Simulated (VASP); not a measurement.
TePb:

```
Te Pb
1.0
     0.00000    3.23100    3.23100
     3.23100    0.00000    3.23100
     3.23100    3.23100    0.00000
Te Pb
1 1
Direct
  0.50000 0.50000 0.50000
  0.00000 0.00000 0.00000
```

* Program: VASP 6.6.1
* Task: relaxation of cell and atoms
* Functional: RPBE
* Potentials or basis: VASP PAW PBE potentials, release 64 (Te, Pb_d)
* Cutoff: 500 eV
* k mesh: 5 × 5 × 5
* Occupations: methfessel-paxton, width 0.02 eV
* Spin: no spin polarisation

At the start: pressure 3.6 GPa; volume 33.73 Å³/atom.

Task: How do energy, volume and symmetry change on relaxing?

Result: Over 3 steps the energy falls by 32.2 meV/atom and the volume is 36.81 Å³/atom (+9.1 %); space group Fm-3m (No. 225, to 0.1 Å) before and after.

Step by step:
```
step  energy change (eV)  largest force (eV/Å)  pressure (GPa)  volume (Å³)
   1              0.0000                0.0000            3.62        67.46
   2             -0.0610                0.0000           -0.67        75.19
   3             -0.0643                0.0000            0.02        73.61
```

Final structure:
```xyz
2
Lattice="0.0000 3.3264 3.3264 3.3264 0.0000 3.3264 3.3264 3.3264 0.0000" Properties=species:S:1:pos:R:3 pbc="T T T"
Te    3.3264    3.3264    3.3264
Pb    0.0000    0.0000    0.0000
```

Caveat: the PAW data sets were made with another functional, which shifts forces and pressure a little.

Cost: the RPBE cell relaxation behind this (2 atoms in its input) took 30 s of wall time on one MPI rank of Intel Xeon 8481C. The command was `mpirun -np 1 vasp_std > vasp.out`. The host was shared with other jobs, which can slow a run.
